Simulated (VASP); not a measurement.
A run of VASP 6.6.1:

POSCAR

```
SiC
1.0
    1.5415877839      0.8900361220      5.3212273301
   -1.5415877839      0.8900361220      5.3212273301
    0.0000000000     -1.7800722440      5.3212273301
C Si
2 2
Direct
    0.4491910689      0.4491910689      0.4491910689
    0.5508089311      0.5508089311      0.5508089311
    0.9254740589      0.9254740589      0.9254740589
    0.0745259411      0.0745259411      0.0745259411
```

INCAR.step1

```
  ALGO = Normal
  EDIFF = 1E-8
  ENCUT = 500
  GGA = PE
  ISMEAR = 0
  LASPH = True
  LCHARG = False
  LREAL = False
  LWAVE = True
  NELM = 60
  PREC = Accurate
  SIGMA = 0.01
```

The input INCAR.step2:

```
  ALGO = Exact
  EDIFF = 1E-8
  ENCUT = 500
  GGA = PE
  ISMEAR = 0
  ISTART = 1
  LASPH = True
  LCHARG = False
  LOPTICS = True
  LREAL = False
  LWAVE = True
  NBANDS = 138
  NELM = 1
  PREC = Accurate
  SIGMA = 0.01
```

Contents of INCAR.step3:

```
  ALGO = EVGW0
  EDIFF = 1E-8
  ENCUT = 500
  ENCUTGW = 120.0
  GGA = PE
  ISMEAR = 0
  ISTART = 1
  LASPH = True
  LCHARG = False
  LREAL = False
  LWAVE = False
  NBANDS = 138
  NBANDSGW = 16
  NELMGW = 1
  NOMEGA = 96
  OMEGAMAX = 20
  PREC = Accurate
  PRECFOCK = Fast
  SIGMA = 0.01
```

KPOINTS

```
k-points
0
Gamma
  6 6 6
```

Potentials or basis: VASP PAW PBE potentials, release 64 (C_GW, Si_GW).

The run is started by

```sh
$ cat potpaw_PBE.64/C_GW/POTCAR potpaw_PBE.64/Si_GW/POTCAR > POTCAR
$ cp INCAR.step1 INCAR
$ mpirun -np 1 vasp_std > vasp.out
$ cp INCAR.step2 INCAR
$ mpirun -np 1 vasp_std > vasp.out
$ cp INCAR.step3 INCAR
$ mpirun -np 1 vasp_std > vasp.out
```

Hardware: 1 thread of Intel(R) Xeon(R) 6975P-C (Granite Rapids), with other jobs on the host.

Question: Estimate the wall time of this run.

Answer: Run time: 50 min on 1 thread of Intel(R) Xeon(R) 6975P-C (Granite Rapids) (shared host), peak memory 1 GiB. Counts: k points 32.
